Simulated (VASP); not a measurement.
HfB, 2 atoms in the cell. It takes space group I4/mmm (No. 139, tetragonal). Conventional cell: a = 3.103 Å, b = 3.103 Å, c = 4.620 Å, α = 90.00°, β = 90.00°, γ = 90.00°. Hf (site symmetry 4/mmm) has 6 B at 2.19 to 2.31 Å within 2.9 Å. B (site symmetry 4/mmm) has 6 Hf at 2.19 to 2.31 Å within 2.9 Å.  This cell differs from its parent crystal: strain -0.050 along x and y, +0.000 along z.

* Program: VASP 6.6.1
* Task: single point
* Functional: PBE
* Potentials or basis: VASP PAW PBE potentials, release 64 (Hf_pv, B)
* Cutoff: 500 eV
* k mesh: 18 × 18 × 18
* Occupations: gaussian, width 0.15 eV
* Spin: no spin polarisation
* Dipole correction: no
* Further INCAR settings: ALGO = Normal; EDIFF = 1e-06; NBANDS = 14

Potentials or basis: VASP PAW PBE potentials, release 64 (Hf_pv, B).

Command:

```sh
$ cat potpaw_PBE.64/Hf_pv/POTCAR potpaw_PBE.64/B/POTCAR > POTCAR
$ mpirun -np 1 vasp_std > vasp.out
```

Hardware: 1 thread of Intel Xeon 8481C (shared host).

Task: Estimate the wall time of this run.

Result: It took 96 s on 1 thread of Intel Xeon 8481C (shared host), peak memory 0.26 GiB. Counts: scf iterations 12, k points 480.
